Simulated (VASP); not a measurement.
A run of VASP 6.6.1 is set up as follows.

The input POSCAR:

```
LaB6
1.0
    4.2069865061      0.0000000000      0.0000000000
    0.0000000000      4.2069865061      0.0000000000
    0.0000000000      0.0000000000      4.2069865061
La B
1 6
Direct
    0.0000000000      0.0000000000      0.0000000000
    0.2003444758      0.5000000000      0.5000000000
    0.7996555242      0.5000000000      0.5000000000
    0.5000000000      0.5000000000      0.2003444758
    0.5000000000      0.5000000000      0.7996555242
    0.5000000000      0.2003444758      0.5000000000
    0.5000000000      0.7996555242      0.5000000000
```

INCAR.step1

```
PREC = Accurate
ENCUT = 520
ISMEAR = 0
SIGMA = 0.05
LREAL = False
LASPH = True
NELM = 80
GGA = PE
ALGO = Normal
EDIFF = 1E-4
LWAVE = True
LCHARG = False
```

The input INCAR.step2:

```
PREC = Accurate
ENCUT = 520
EDIFF = 1E-6
ISMEAR = 0
SIGMA = 0.05
LREAL = False
LASPH = True
NELM = 80
ALGO = Normal
ISIF = 2
LWAVE = False
LCHARG = False
METAGGA = R2SCAN
LMIXTAU = True
IBRION = 2
NSW = 60
EDIFFG = -0.01
ISTART = 1
```

KPOINTS

```
regular mesh
0
Gamma
  8 8 8
```

Potentials or basis: VASP PAW PBE potentials, release 64 (La, B).

Command:

```bash
$ cat potpaw_PBE.64/La/POTCAR potpaw_PBE.64/B/POTCAR > POTCAR
$ cp INCAR.step1 INCAR
$ mpirun -np 1 vasp_std > vasp.out
$ cp INCAR.step2 INCAR
$ mpirun -np 1 vasp_std > vasp.out
```

Q: Predict the energy gained by relaxing.

A: 0.0 meV/atom.

Q: Estimate the band gap on the k mesh.

A: Zero (an odd number of electrons rules out a gap without spin polarisation).

The path:
```tsv
step	energy change (eV)	largest force (eV/Å)	pressure (GPa)
1	0.0000	0.0535	-6.64
2	0.0003	0.0938	-6.51
3	-0.0002	0.0002	-6.60
```

Caveat: the PAW data sets were made with another functional, which shifts forces and pressure a little; spin-orbit coupling is left out, which moves the levels of the heavy elements; an odd number of electrons without spin polarisation forces a metal; a magnetic or distorted state may lie lower.

Timing: the r2SCAN relaxation behind this (7 atoms in its input) needed 5 min on one MPI rank of virtual AMD Turin. The host was shared with other jobs, which can slow a run.
